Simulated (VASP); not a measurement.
Runs of VASP 6.6.1 on HoO. The structure is hexagonal, space group P-6m2 (No. 187). Conventional cell: a = 3.064 Å, b = 3.064 Å, c = 2.990 Å, α = 90.00°, β = 90.00°, γ = 120.00°. Ho (site symmetry -6m2) has 6 O at 2.32 Å and 8 Ho at 2.99 to 3.06 Å within 3.1 Å. O (site symmetry -6m2) has 6 Ho at 2.32 Å and 8 O at 2.99 to 3.06 Å within 3.1 Å. 

| fixed moment (μB) | pressure (GPa) | moment (μB) |
| --- | --- | --- |
| 2.0 | 17.3 | 2.00 |
| - | 17.0 | (a) |
| 3.0 | (b) | 3.00 |
| 4.4 | 20.3 | 4.40 |

Alike in all rows: task single point; level LDA+U; potentials or basis VASP PAW PBE potentials, release 64 (Ho, O); spin collinear, ferromagnetic start; Ho f U = 1.0 eV; cell as given; k mesh 7 × 7 × 6; cutoff (eV) 600; smearing gaussian 0.05 eV.

Task: Estimate the missing entries.

Result: (a) 3.42; (b) 18.8.

Caveats: the magnetic or orbital state may not be the lowest; the PAW data sets were made with another functional, which shifts forces and pressure a little; the total moment is fixed, so each spin has its own Fermi level and the state may be an excited one (at least some runs); the stress differs along the axes, from 10 to 21 GPa (at least some runs); the stress differs along the axes, from 13 to 19 GPa (at least some runs); the stress differs along the axes, from 13 to 22 GPa (at least some runs).

Timing: 4 timed runs behind this (LDA+U single point; inputs of 2 atoms) took 41 s to 5.5 min of wall time each, on one MPI rank of various AMD EPYC and Intel Xeon processors. Launch command: `mpirun -np 1 vasp_std > vasp.out`. The hosts were shared with other jobs, which can slow a run.
